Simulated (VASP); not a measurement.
# BaTiO3 (Pm-3m) in VASP: notebook

BaTiO3 is run at these levels: PBE; tasks: single point.

Program: VASP 6.6.1. These are calculated values, not measurements. Logs are shortened: lines on timing, memory, paths and dates and some standing lists are left out, and cuts for length are marked.

### Step 1. The cell of the first run

Symmetry: Pm-3m, No. 221, cubic system. Conventional cell: a = 4.019 Å, b = 4.019 Å, c = 4.019 Å, α = 90.00°, β = 90.00°, γ = 90.00°. Ba (site symmetry m-3m) has 12 O at 2.84 Å and 8 Ti at 3.48 Å within 3.7 Å. Within 2.7 Å of Ti (site symmetry m-3m) lie 6 O at 2.01 Å. Within 2.7 Å of O (site symmetry 4/mmm) lie 2 Ti at 2.01 Å.

### Step 2. Single point, PBE

Input file INCAR:

```
PREC     = Accurate       # precision mode
ENCUT    = 600            # plane-wave cutoff, eV
EDIFF    = 1E-6           # SCF threshold, eV
ISMEAR   = 0              # smearing method
SIGMA    = 0.02           # smearing width, eV
LREAL    = False          # projectors in reciprocal space
LASPH    = True           # aspherical terms in the spheres
NELM     = 120            # most SCF steps
ALGO     = Normal         # electronic algorithm
ISIF     = 2              # what is computed and relaxed
LWAVE    = False          # write WAVECAR
LCHARG   = False          # write CHGCAR
GGA      = PE             # functional
NBANDS   = 28             # bands
GGA_COMPAT= False
```

Input file KPOINTS:

```
regular mesh
0
Gamma
  8 8 8
```

Input file POSCAR:

```
BaTiO3
1.0
    4.0193183014      0.0000000000      0.0000000000
    0.0000000000      4.0193183014      0.0000000000
    0.0000000000      0.0000000000      4.0193183014
Ba Ti O
1 1 3
Direct
    0.5000000000      0.5000000000      0.5000000000
    0.0000000000      0.0000000000      0.0000000000
    0.5000000000      0.0000000000      0.0000000000
    0.0000000000      0.5000000000      0.0000000000
    0.0000000000      0.0000000000      0.5000000000
```

Potentials or basis: VASP PAW PBE potentials, release 64 (Ba_sv, Ti_sv, O).

Started as:

```bash
cat potpaw_PBE.64/Ba_sv/POTCAR potpaw_PBE.64/Ti_sv/POTCAR potpaw_PBE.64/O/POTCAR > POTCAR
mpirun -np 1 vasp_std > vasp.out
```

OUTCAR:

```text
PREC = Accurate
   ENCUT = 600
   EDIFF = 1E-6
   ISMEAR = 0
   LREAL = False
   LASPH = True
   NELM = 120
   ISIF = 2
   GGA = PE

 ion  position               nearest neighbor table
   1  0.500  0.500  0.500-   3 2.84   4 2.84   5 2.84   3 2.84   4 2.84   3 2.84   5 2.84   3 2.84
                             4 2.84   5 2.84   4 2.84   5 2.84   2 3.48   2 3.48   2 3.48   2 3.48
   2  0.000  0.000  0.000-   3 2.01   4 2.01   5 2.01   5 2.01   4 2.01   3 2.01   1 3.48   1 3.48
                             1 3.48   1 3.48   1 3.48   1 3.48   1 3.48   1 3.48
   3  0.500  0.000  0.000-   2 2.01   2 2.01   1 2.84   1 2.84   1 2.84   1 2.84
   4  0.000  0.500  0.000-   2 2.01   2 2.01   1 2.84   1 2.84   1 2.84   1 2.84
   5  0.000  0.000  0.500-   2 2.01   2 2.01   1 2.84   1 2.84   1 2.84   1 2.84

  LATTYP: Found a simple cubic cell.
 ALAT       =     4.0193183014

  Lattice vectors:

 A1 = (   4.0193183014,   0.0000000000,   0.0000000000)
 A2 = (   0.0000000000,   4.0193183014,   0.0000000000)
 A3 = (   0.0000000000,   0.0000000000,   4.0193183014)

Analysis of symmetry for initial positions (statically):
=====================================================================
 Subroutine PRICEL returns:
 Original cell was already a primitive cell.

 Routine SETGRP: Setting up the symmetry group for a
 simple cubic supercell.

 Subroutine GETGRP returns: Found 48 space group operations
 (whereof 48 operations were pure point group operations)
 out of a pool of 48 trial point group operations.

The static configuration has the point symmetry O_h .

Analysis of symmetry for dynamics (positions and initial velocities):
=====================================================================
 Subroutine PRICEL returns:
 Original cell was already a primitive cell.

 Routine SETGRP: Setting up the symmetry group for a
 simple cubic supercell.

 Subroutine GETGRP returns: Found 48 space group operations
 (whereof 48 operations were pure point group operations)
 out of a pool of 48 trial point group operations.

The dynamic configuration has the point symmetry O_h .

 Subroutine INISYM returns: Found 48 space group operations
 (whereof 48 operations are pure point group operations),
 and found     1 'primitive' translations

----------------------------------------------------------------------------------------

                                     Primitive cell

  volume of cell :      64.9318

  direct lattice vectors                    reciprocal lattice vectors
     4.019318301  0.000000000  0.000000000     0.248798409  0.000000000  0.000000000
     0.000000000  4.019318301  0.000000000     0.000000000  0.248798409  0.000000000
     0.000000000  0.000000000  4.019318301     0.000000000  0.000000000  0.248798409

  length of vectors
     4.019318301  4.019318301  4.019318301     0.248798409  0.248798409  0.248798409

  position of ions in fractional coordinates (direct lattice)
     0.500000000  0.500000000  0.500000000
     0.000000000  0.000000000  0.000000000
     0.500000000  0.000000000  0.000000000
     0.000000000  0.500000000  0.000000000
     0.000000000  0.000000000  0.500000000

  ion indices of the primitive-cell ions
   primitive index   ion index
                 1           1
                 2           2
                 3           3
                 4           4
                 5           5

----------------------------------------------------------------------------------------

 KPOINTS: regular mesh

Automatic generation of k-mesh.
 Grid dimensions read from file:
 generate k-points for:    8    8    8

 Generating k-lattice:

  Cartesian coordinates                     Fractional coordinates (reciprocal lattice)
     0.031099801  0.000000000  0.000000000     0.125000000  0.000000000  0.000000000
     0.000000000  0.031099801  0.000000000     0.000000000  0.125000000  0.000000000
     0.000000000  0.000000000  0.031099801     0.000000000  0.000000000  0.125000000

  Length of vectors
     0.031099801  0.031099801  0.031099801

  Shift w.r.t. Gamma in fractional coordinates (k-lattice)
     0.000000000  0.000000000  0.000000000

 Subroutine IBZKPT returns following result:
 ===========================================

 Found     35 irreducible k-points:

 Following reciprocal coordinates:
            Coordinates               Weight
  0.000000  0.000000  0.000000      1.000000
  0.125000  0.000000  0.000000      6.000000
  0.250000  0.000000  0.000000      6.000000
  0.375000  0.000000  0.000000      6.000000
  0.500000  0.000000  0.000000      3.000000
  0.125000  0.125000  0.000000     12.000000
[... 16 lines left out ...]
  0.375000  0.375000  0.125000     24.000000
  0.500000  0.375000  0.125000     24.000000
 [... further k-points ...]
   k-points           NKPTS =     35   k-points in BZ     NKDIM =     35   number of bands    NBANDS=     28
   number of dos      NEDOS =    301   number of ions     NIONS =      5
   total plane-waves  NPLWV =  32768
   dimension x,y,z NGX =    32 NGY =   32 NGZ =   32
   dimension x,y,z NGXF=    64 NGYF=   64 NGZF=   64
   ions per type =               1   1   3
   NGX,Y,Z   is equivalent  to a cutoff of  13.24, 13.24, 13.24 a.u.
   NGXF,Y,Z  is equivalent  to a cutoff of  26.47, 26.47, 26.47 a.u.
 SYSTEM =  unknown system
   PREC   = accura    normal or accurate (medium, high low for compatibility)
   ISTART =      0    job   : 0-new  1-cont  2-samecut
   ICHARG =      2    charge: 1-file 2-atom 10-const
   ISPIN  =      1    spin polarized calculation?
   LNONCOLLINEAR =      F non collinear calculations
   LSORBIT =      F    spin-orbit coupling
   LASPH  =      T    aspherical Exc in radial PAW
   ENCUT  =  600.0 eV  44.10 Ry    6.64 a.u.   8.03  8.03  8.03*2*pi/ulx,y,z
   NELM   =    120;   NELMIN=  2; NELMDL= -5     # of ELM steps
   EDIFF  = 0.1E-05   stopping-criterion for ELM
   LREAL  =      F    real-space projection
   EDIFFG = 0.1E-04   stopping-criterion for IOM
   NSW    =      0    number of steps for IOM
   IBRION =     -1    ionic relax: 0-MD 1-quasi-New 2-CG
   NFREE  =      0    steps in history (QN), initial steepest desc. (CG)
   ISIF   =      2    stress and relaxation
   ISYM   =      2    0-nonsym 1-usesym 2-fastsym
   POTIM  = 0.5000    time-step for ionic-motion
   TEBEG  =    0.0;   TEEND  =   0.0 temperature during run
   PSTRESS=    0.0 pullay stress
   NELECT =      40.0000    total number of electrons
   NUPDOWN=      -1.0000    fix difference up-down
   EMIN   =  10.00;   EMAX   =-10.00  energy-range for DOS
   EFERMI =   0.00;   METHOD = LEGACY
   ISMEAR =     0;   SIGMA  =   0.02  broadening in eV -4-tet -1-fermi 0-gaus
   EFERMI_NEDOS =   21; number of points for ismear=-14 and -15
   IALGO  =     38    algorithm
   IMIX   =      4    mixing-type and parameters
     AMIX     =   0.40;   BMIX     =  1.00
     AMIX_MAG =   1.60;   BMIX_MAG =  1.00
  volume/ion in A,a.u.               =      12.99        87.64
  Fermi-wavevector in a.u.,A,eV,Ry     =   1.392972  2.632336 26.400355  1.940371
  Thomas-Fermi vector in A             =   2.516663
   LORBIT       =      0    0 simple, 1 ext, 2 COOP (PROOUT), +10 PAW based schemes
   GGA     = PE    functional components
   LHFCALC =     F    Hartree Fock is set to
   AEXX    =    0.0000 exact exchange contribution
   IVDW    =     0    specifies the selected vdW correction
   LEPSILON=     F    determine dielectric tensor
   LRPA    =     F    only Hartree local field effects (RPA)
 non-spin polarized calculation
 Gauss-broadening in eV      SIGMA  =   0.02
  energy-cutoff  :      600.00
  volume of cell :       64.93
 maximum number of plane-waves:      2216
   NGX = 17   NGY = 17   NGZ = 17

 number of electron      40.0000005 magnetization

 Free energy of the ion-electron system (eV)
  ---------------------------------------------------
  ext. energy  EPLUGINS =         0.00000000
  ---------------------------------------------------
  free energy    TOTEN  =       -39.98843342 eV

  energy without entropy =      -39.98843342  energy(sigma->0) =      -39.98843342

 E-fermi :   3.9811     XC(G=0): -11.1937

 val. band max:        3.7355398249   @ k =   0.5000   0.5000   0.5000
 cond. band min:       5.4571029902   @ k =   0.0000   0.0000   0.0000
 fundamental gap:      1.7215631653
 Fermi energy:         3.9810623134

 k-point     1 :       0.0000    0.0000    0.0000
  band No.  band energies     occupation
      1     -52.9532      2.00000
      2     -29.1579      2.00000
      3     -29.1579      2.00000
      4     -29.1579      2.00000
      5     -21.1060      2.00000
      6     -13.1287      2.00000
[... 20 lines left out ...]
     27       8.7734      0.00000
     28      10.9839      0.00000

 k-point     2 :       0.1250    0.0000    0.0000
  band No.  band energies     occupation
      1     -52.9531      2.00000
      2     -29.1651      2.00000
      3     -29.1576      2.00000
      4     -29.1576      2.00000
      5     -21.0901      2.00000
      6     -13.1342      2.00000
[... 20 lines left out ...]
     27       9.0767      0.00000
     28      11.3564      0.00000

 k-point     3 :       0.2500    0.0000    0.0000
  band No.  band energies     occupation
      1     -52.9528      2.00000
      2     -29.1825      2.00000
      3     -29.1569      2.00000
      4     -29.1569      2.00000
      5     -21.0510      2.00000
      6     -13.1909      2.00000
[... 20 lines left out ...]
     27       9.8745      0.00000
     28      12.0471      0.00000

 k-point     4 :       0.3750    0.0000    0.0000
  band No.  band energies     occupation
      1     -52.9525      2.00000
      2     -29.1997      2.00000
      3     -29.1563      2.00000
      4     -29.1563      2.00000
      5     -21.0112      2.00000
      6     -13.2875      2.00000
[... 20 lines left out ...]
     27      10.8138      0.00000
     28      11.9316      0.00000

 k-point     5 :       0.5000    0.0000    0.0000
  band No.  band energies     occupation
      1     -52.9523      2.00000
      2     -29.2068      2.00000
      3     -29.1560      2.00000
      4     -29.1560      2.00000
      5     -20.9944      2.00000
      6     -13.3339      2.00000
[... 20 lines left out ...]
     27      11.2659      0.00000
     28      11.8830      0.00000

 k-point     6 :       0.1250    0.1250    0.0000
  band No.  band energies     occupation
      1     -52.9530      2.00000
      2     -29.1650      2.00000
      3     -29.1646      2.00000
      4     -29.1573      2.00000
      5     -21.0748      2.00000
      6     -13.1266      2.00000
[... 463 lines left out ...]
      5     -20.9620      2.00000
      6     -13.0048      2.00000
[... 20 lines left out ...]
     27      11.7624      0.00000
     28      12.2124      0.00000

 k-point    22 :       0.5000    0.2500    0.1250
  band No.  band energies     occupation
      1     -52.9517      2.00000
      2     -29.2049      2.00000
      3     -29.1797      2.00000
      4     -29.1621      2.00000
      5     -20.9487      2.00000
      6     -13.0092      2.00000
[... 20 lines left out ...]
     27      12.0187      0.00000
     28      12.1714      0.00000

 k-point    23 :       0.3750    0.3750    0.1250
  band No.  band energies     occupation
      1     -52.9515      2.00000
      2     -29.1970      2.00000
      3     -29.1967      2.00000
      4     -29.1617      2.00000
      5     -20.9348      2.00000
      6     -12.8532      2.00000
[... 20 lines left out ...]
     27      11.9228      0.00000
     28      12.5422      0.00000

 k-point    24 :       0.5000    0.3750    0.1250
  band No.  band energies     occupation
      1     -52.9514      2.00000
      2     -29.2038      2.00000
      3     -29.1965      2.00000
      4     -29.1615      2.00000
      5     -20.9234      2.00000
      6     -12.7979      2.00000
[... 20 lines left out ...]
     27      11.8668      0.00000
     28      12.6608      0.00000

 [... further k-points ...]
[... 5 lines left out ...]
  --------------------------------------------------------------------------------------
  -------------------------------------------------------------------------------------
  Total        0.6195117      0.6195117      0.6195117     -0.0000000     -0.0000000      0.0000000
  in kB       15.2863191     15.2863191     15.2863191     -0.0000000     -0.0000000      0.0000000
  external PRESSURE =      15.2863191 kB  Pullay stress =       0.0000000 kB

 VOLUME and BASIS-vectors are now :
 -----------------------------------------------------------------------------
  energy-cutoff  :      600.00
  volume of cell :       64.93
      direct lattice vectors                 reciprocal lattice vectors
     4.019318301  0.000000000  0.000000000     0.248798409  0.000000000  0.000000000
     0.000000000  4.019318301  0.000000000     0.000000000  0.248798409  0.000000000
     0.000000000  0.000000000  4.019318301     0.000000000  0.000000000  0.248798409

 POSITION                                       TOTAL-FORCE (eV/Angst)
 -----------------------------------------------------------------------------------
      2.00966      2.00966      2.00966         0.000000      0.000000      0.000000
      0.00000      0.00000      0.00000         0.000000      0.000000      0.000000
      2.00966      0.00000      0.00000         0.000000      0.000000      0.000000
      0.00000      2.00966      0.00000         0.000000      0.000000      0.000000
      0.00000      0.00000      2.00966         0.000000      0.000000      0.000000
 -----------------------------------------------------------------------------------
    total drift:                                0.000000      0.000000     -0.000000

  FREE ENERGIE OF THE ION-ELECTRON SYSTEM (eV)
  ---------------------------------------------------
  free  energy   TOTEN  =       -39.9884334219 eV

  energy  without entropy=      -39.9884334219  energy(sigma->0) =      -39.98843342
```

It took 43 s on 1 thread of Intel Xeon (Emerald Rapids), shared host; peak memory 0.23 GiB.

What came out:

```
Free energy            : -39.9884 eV
Pressure               : 1.5 GPa
Band gap on the k mesh : 1.72 eV (least direct gap 1.88 eV)
```

Caveat: spin-orbit coupling is left out, which moves the levels of the heavy elements. A k mesh can miss the band edges.

(Part 1 of 2 ends here.)
